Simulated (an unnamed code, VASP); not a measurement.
## SnO: VASP beside the unnamed code

INCAR

```
SYSTEM = SnO
PREC = Accurate
ENCUT = 520
EDIFF = 1E-6
ISMEAR = 0
SIGMA = 0.01
LREAL = .FALSE.
LASPH = .TRUE.
NELM = 120
ALGO = Normal
ISIF = 2
LWAVE = .FALSE.
LCHARG = .FALSE.
LDIPOL = .TRUE.
IDIPOL = 3
DIPOL = 0.5 0.5 0.343
NBANDS = 28
GGA_COMPAT = .FALSE.
NELMDL = -8
```

File KPOINTS:

```
Automatic mesh
0
G
  8 8 1
  0 0 0
```

Contents of POSCAR:

```
SnO
1.0
    3.7870113391      0.0000000000      0.0000000000
    0.0000000000      3.7588302967      0.0000000000
    0.0000000000      0.0000000000     27.7045215992
Sn O
2 2
Direct
    0.3000000000      0.0000000000      0.3851753447
    0.8000000000      0.5000000000      0.3006332852
    0.3000000000      0.5000000000      0.3426403352
   -0.2000000000      0.0000000000      0.3431682947
```

Input for the unnamed code:

```yaml
crystal:
  lattice:
    - [3.7870113391, 0.0, 0.0]
    - [0.0, 3.7588302967, 0.0]
    - [0.0, 0.0, 27.7045215992]
  atoms:
    - { symbol: Sn, position: [0.3, 0.0, 0.3851753447] }
    - { symbol: O, position: [0.3, 0.5, 0.3426403352] }
    - { symbol: Sn, position: [0.8, 0.5, 0.3006332852] }
    - { symbol: O, position: [-0.2, 0.0, 0.3431682947] }
  periodic: [true, true, false]
kpoints:
  mp_grid: { grid: [8, 8, 1] }
  band_path:
    path:
      - [0.0, 0.0, 0.0]
      - [0.5, 0.0, 0.0]
      - [0.5, 0.5, 0.0]
      - [0.0, 0.5, 0.0]
      - [0.166667, 0.21875, 0.0]
      - [0.380208, 0.385417, 0.0]
    npoints: 1
hamiltonian:
  xc: lda
scf:
  occupations: { method: fixed }
  n_extra_bands: 5
output:
  forces: true
  stress: true
  eigenvalues: true
```

Alike in both runs: task single point; functional LDA; k mesh 8 × 8 × 1; no spin polarisation.

|  | VASP | unnamed code |
| --- | --- | --- |
| version | VASP 6.6.1 | unnamed code |
| potentials or method | VASP PAW LDA potentials, release 64 (Sn_d, O) | plane waves, PAW |
| plane-wave cutoff (eV) | 520 | 420 |
| occupations | gaussian, width 0.01 eV | fixed |
| valence electrons in the cell | 40 | 40 |

```csv
,VASP,unnamed code,unnamed code less VASP
gap on the k mesh at the Fermi level (eV),2.95,2.97,+0.020
rms of the force components (eV/Å),0.072,0.120,+0.0475
```

LDA's correlation is that of Perdew and Zunger in VASP and of Perdew and Wang (1992) in the unnamed code.

Time and hardware:

|  | VASP | unnamed code |
| --- | --- | --- |
| wall time | not given | 7.7 s |
| run on | 1 core | 2 threads |
| processor | virtual AMD Turin | AMD EPYC 7R13 (Zen 3) |
| launch command | `mpirun -np 1 vasp_std > vasp.out` | `dft run input.yaml --threads 2 --pin off --max-ram 20275MiB --backend cpu --events-out ev --progress --plain --runs-dir out` |

Each run was timed once on a shared host, so it is rough. A time includes anything else that the run computed. The unnamed code was a development build. These times show the scale of the cost.
